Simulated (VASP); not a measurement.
# MgO (P6_3/mmc) in VASP: further runs

The runs below take MgO through single point, with HSE06, PBE0.

All numbers are computed with VASP 6.6.1; they aren't measurements. Logs are shortened: lines on timing, memory, paths and dates and some standing lists are left out, and cuts for length are marked.

## (1) The cell of the first run

It takes space group P6_3/mmc (No. 194, hexagonal). The conventional cell has a = 3.484 Å, b = 3.484 Å, c = 4.185 Å, α = 90.00°, β = 90.00°, γ = 120.00°. Within 2.7 Å of Mg (site symmetry -6m2) lie 5 O at 2.01 to 2.09 Å. Within 2.7 Å of O (site symmetry -6m2) lie 5 Mg at 2.01 to 2.09 Å.

## (2) Single point, HSE06

Input file POSCAR:

```
MgO
1.0
    3.4840197800      0.0000000000      0.0000000000
   -1.7420098900      3.0172496368      0.0000000000
    0.0000000000      0.0000000000      4.1853204555
Mg O
2 2
Direct
    0.3333333333      0.6666666667      0.2500000000
    0.6666666667      0.3333333333      0.7500000000
    0.6666666667      0.3333333333      0.2500000000
    0.3333333333      0.6666666667      0.7500000000
```

Input file INCAR.step1:

```
SYSTEM = MgO
PREC = Accurate
ENCUT = 520
EDIFF = 1E-5
ISMEAR = 0
SIGMA = 0.01
LREAL = .FALSE.
LASPH = .TRUE.
NELM = 100
ALGO = Normal
ISIF = 2
LWAVE = .TRUE.
LCHARG = .FALSE.
GGA = PE
NBANDS = 16
```

Input file INCAR.step2:

```
SYSTEM = MgO
PREC = Accurate
ENCUT = 520
EDIFF = 1E-6
ISMEAR = 0
SIGMA = 0.01
LREAL = .FALSE.
LASPH = .TRUE.
NELM = 100
ALGO = Normal
ISIF = 2
LWAVE = .FALSE.
LCHARG = .FALSE.
GGA = PE
LHFCALC = .TRUE.
HFSCREEN = 0.2079
PRECFOCK = Normal
ISTART = 1
NBANDS = 16
```

Input file KPOINTS:

```
Automatic mesh
0
G
  6 6 4
  0 0 0
```

Potentials or basis: VASP PAW PBE potentials, release 64 (Mg, O).

Run with:

```bash
$ cat potpaw_PBE.64/Mg/POTCAR potpaw_PBE.64/O/POTCAR > POTCAR
$ cp INCAR.step1 INCAR
$ mpirun -np 1 vasp_std > vasp.out
$ cp INCAR.step2 INCAR
$ mpirun -np 1 vasp_std > vasp.out
```

OUTCAR:

```text
SYSTEM = MgO
   PREC = Accurate
   ENCUT = 520
   EDIFF = 1E-6
   ISMEAR = 0
   LREAL = .FALSE.
   LASPH = .TRUE.
   NELM = 100
   ISIF = 2
   GGA = PE
   LHFCALC = .TRUE.
   HFSCREEN = 0.2079
   PRECFOCK = Normal
   ISTART = 1

 ion  position               nearest neighbor table
   1  0.333  0.667  0.250-   3 2.01   3 2.01   3 2.01   4 2.09   4 2.09   2 2.90   2 2.90   2 2.90
                             2 2.90   2 2.90   2 2.90
   2  0.667  0.333  0.750-   4 2.01   4 2.01   4 2.01   3 2.09   3 2.09   1 2.90   1 2.90   1 2.90
                             1 2.90   1 2.90   1 2.90
   3  0.667  0.333  0.250-   1 2.01   1 2.01   1 2.01   2 2.09   2 2.09
   4  0.333  0.667  0.750-   2 2.01   2 2.01   2 2.01   1 2.09   1 2.09

  LATTYP: Found a hexagonal cell.
 ALAT       =     3.4840197800
 C/A-ratio  =     1.2012906699

  Lattice vectors:

 A1 = (   3.4840197800,   0.0000000000,   0.0000000000)
 A2 = (  -1.7420098900,   3.0172496368,   0.0000000000)
 A3 = (   0.0000000000,   0.0000000000,   4.1853204555)

Analysis of symmetry for initial positions (statically):
=====================================================================
 Subroutine PRICEL returns:
 Original cell was already a primitive cell.

 Routine SETGRP: Setting up the symmetry group for a
 hexagonal supercell.

 Subroutine GETGRP returns: Found 24 space group operations
 (whereof 12 operations were pure point group operations)
 out of a pool of 24 trial point group operations.

The static configuration has the point symmetry D_3d.
 The point group associated with its full space group is D_6h.

Analysis of symmetry for dynamics (positions and initial velocities):
=====================================================================
 Subroutine PRICEL returns:
 Original cell was already a primitive cell.

 Routine SETGRP: Setting up the symmetry group for a
 hexagonal supercell.

 Subroutine GETGRP returns: Found 24 space group operations
 (whereof 12 operations were pure point group operations)
 out of a pool of 24 trial point group operations.

The dynamic configuration has the point symmetry D_3d.
 The point group associated with its full space group is D_6h.

 Subroutine INISYM returns: Found 24 space group operations
[... 103 lines left out ...]
   ISIF   =      2    stress and relaxation
   ISYM   =      3    0-nonsym 1-usesym 2-fastsym
   POTIM  = 0.5000    time-step for ionic-motion
   TEBEG  =    0.0;   TEEND  =   0.0 temperature during run
   PSTRESS=    0.0 pullay stress
   NELECT =      16.0000    total number of electrons
   NUPDOWN=      -1.0000    fix difference up-down
   EMIN   =  10.00;   EMAX   =-10.00  energy-range for DOS
   EFERMI =   0.00;   METHOD = LEGACY
   ISMEAR =     0;   SIGMA  =   0.01  broadening in eV -4-tet -1-fermi 0-gaus
   EFERMI_NEDOS =   21; number of points for ismear=-14 and -15
   IALGO  =     38    algorithm
   IMIX   =      1    mixing-type and parameters
     AMIX     =   0.40;   BMIX     =  1.00
     AMIX_MAG =   1.60;   BMIX_MAG =  1.00
  volume/ion in A,a.u.               =      11.00        74.23
  Fermi-wavevector in a.u.,A,eV,Ry     =   1.168534  2.208209 18.578366  1.365471
  Thomas-Fermi vector in A             =   2.305019
   LORBIT       =      0    0 simple, 1 ext, 2 COOP (PROOUT), +10 PAW based schemes
   GGA     = PE    functional components
   LHFCALC =     T    Hartree Fock is set to
   PRECFOCK=normal    Normal, Fast or Accurate (Low or Medium for compatibility)
   ENCUT4O =  -1.0   cutoff for four orbital integrals eV
   NKREDX  =     1    reduce k-point grid by
   NKREDY  =     1    reduce k-point grid by
   NKREDZ  =     1    reduce k-point grid by
   AEXX    =    0.2500 exact exchange contribution
   HFSCREEN=    0.2079 screening length (either q_TF or 0.3 A-1)
   HFSCREENC=   0.2079 screening length for correlation (either q_TF or 0.3 A-1)
   ENCUTFOCK=  -1.0 apply spherical cutoff to Coloumb kernel
   IVDW    =     0    specifies the selected vdW correction
   LEPSILON=     F    determine dielectric tensor
   LRPA    =     F    only Hartree local field effects (RPA)
 non-spin polarized calculation
 Gauss-broadening in eV      SIGMA  =   0.01
  energy-cutoff  :      520.00
  volume of cell :       44.00
 maximum number of plane-waves:      1204
 NGX is ok and might be reduce to    28

 number of electron      15.9999998 magnetization

 Free energy of the ion-electron system (eV)
  ---------------------------------------------------
  ext. energy  EPLUGINS =         0.00000000
  ---------------------------------------------------
  free energy    TOTEN  =       -28.21458502 eV

  energy without entropy =      -28.21458502  energy(sigma->0) =      -28.21458502

 E-fermi :   0.9141     XC(G=0):  -8.2948

 val. band max:        0.7893726450   @ k =   0.0000   0.0000   0.0000
 cond. band min:       5.8060603278   @ k =   0.0000   0.0000   0.0000
 fundamental gap:      5.0166876828
 Fermi energy:         0.9140533658

 k-point     1 :       0.0000    0.0000    0.0000
  band No.  band energies     occupation
      1     -17.6839      2.00000
      2     -16.2153      2.00000
      3      -3.1319      2.00000
      4      -1.0797      2.00000
      5      -1.0797      2.00000
      6      -0.0625      2.00000
[... 376 lines left out ...]
      3      -3.0531      2.00000
      4      -3.0531      2.00000
      5      -1.8361      2.00000
      6      -1.8361      2.00000
[... 8 lines left out ...]
     15      20.2776      0.00000
     16      20.2776      0.00000

------------------------ aborting loop because EDIFF is reached ----------------------------------------

  FORCE on cell =-STRESS in cart. coord.  units (eV):
  Direction    XX          YY          ZZ          XY          YZ          ZX
  --------------------------------------------------------------------------------------
  -------------------------------------------------------------------------------------
  Total       -0.0367013     -0.0367013     -0.0895319     -0.0000000      0.0000000      0.0000000
  in kB       -1.3365093     -1.3365093     -3.2603761     -0.0000000      0.0000000      0.0000000
  external PRESSURE =      -1.9777983 kB  Pullay stress =       0.0000000 kB

 VOLUME and BASIS-vectors are now :
 -----------------------------------------------------------------------------
  energy-cutoff  :      520.00
  volume of cell :       44.00
      direct lattice vectors                 reciprocal lattice vectors
     3.484019780  0.000000000  0.000000000     0.287024777  0.165713832  0.000000000
    -1.742009890  3.017249637  0.000000000     0.000000000  0.331427664  0.000000000
     0.000000000  0.000000000  4.185320456     0.000000000  0.000000000  0.238930331

 POSITION                                       TOTAL-FORCE (eV/Angst)
 -----------------------------------------------------------------------------------
     -0.00000      2.01150      1.04633         0.000000     -0.000000      0.000000
      1.74201      1.00575      3.13899        -0.000000      0.000000      0.000000
      1.74201      1.00575      1.04633         0.000000     -0.000000      0.000000
     -0.00000      2.01150      3.13899        -0.000000      0.000000     -0.000000
 -----------------------------------------------------------------------------------
    total drift:                                0.000000      0.000000     -0.000000

  FREE ENERGIE OF THE ION-ELECTRON SYSTEM (eV)
  ---------------------------------------------------
  free  energy   TOTEN  =       -28.2145850156 eV

  energy  without entropy=      -28.2145850156  energy(sigma->0) =      -28.21458502
```

OUTCAR.step1:

```text
SYSTEM = MgO
   PREC = Accurate
   ENCUT = 520
   EDIFF = 1E-5
   ISMEAR = 0
   LREAL = .FALSE.
   LASPH = .TRUE.
   NELM = 100
[... 626 lines left out ...]
      1.74201      1.00575      3.13899         0.000000     -0.000000      0.000000
      1.74201      1.00575      1.04633         0.000000      0.000000      0.000000
     -0.00000      2.01150      3.13899         0.000000     -0.000000      0.000000
 -----------------------------------------------------------------------------------
    total drift:                                0.000000     -0.000000      0.000000

  FREE ENERGIE OF THE ION-ELECTRON SYSTEM (eV)
  ---------------------------------------------------
  free  energy   TOTEN  =       -23.6578308869 eV

  energy  without entropy=      -23.6578308869  energy(sigma->0) =      -23.65783089
```

OSZICAR.step1:

```text
N       E                     dE             d eps       ncg     rms          rms(c)
DAV:   1     0.618904499347E+02    0.61890E+02   -0.78316E+03   672   0.911E+02
DAV:   2    -0.236834177791E+02   -0.85574E+02   -0.77215E+02   928   0.197E+02
DAV:   3    -0.276503959752E+02   -0.39670E+01   -0.39505E+01   792   0.436E+01
DAV:   4    -0.276673997618E+02   -0.17004E-01   -0.17003E-01   776   0.329E+00
DAV:   5    -0.276674834854E+02   -0.83724E-04   -0.83723E-04   760   0.223E-01    0.112E+01
DAV:   6    -0.237213613749E+02    0.39461E+01   -0.10357E+01   680   0.249E+01    0.354E+00
DAV:   7    -0.236750129016E+02    0.46348E-01   -0.14788E-01   680   0.310E+00    0.212E+00
DAV:   8    -0.236596378731E+02    0.15375E-01   -0.92952E-02   696   0.326E+00    0.517E-01
DAV:   9    -0.236569439427E+02    0.26939E-02   -0.63384E-03   816   0.717E-01    0.114E-01
DAV:  10    -0.236578132171E+02   -0.86927E-03   -0.88740E-04   672   0.203E-01    0.345E-02
DAV:  11    -0.236578322749E+02   -0.19058E-04   -0.23399E-05   728   0.364E-02    0.206E-02
DAV:  12    -0.236578308869E+02    0.13880E-05   -0.95896E-06   544   0.255E-02
   1 F= -.23657831E+02 E0= -.23657831E+02  d E =-.490724E-26
```

Run time: 13 min. Hardware: 1 thread of AMD EPYC 9R45 (Zen 5), shared host; peak memory 0.26 GiB.

Results:

- Free energy: -28.2146 eV
- Pressure: -0.2 GPa
- Band gap on the k mesh: 5.02 eV

Stress tensor (GPa, compression positive):
```
-0.13  0.00  0.00
 0.00 -0.13  0.00
 0.00  0.00 -0.33
```

Caveat: the PAW data sets were made with another functional, which shifts forces and pressure a little.

[end of part 1 of 2]
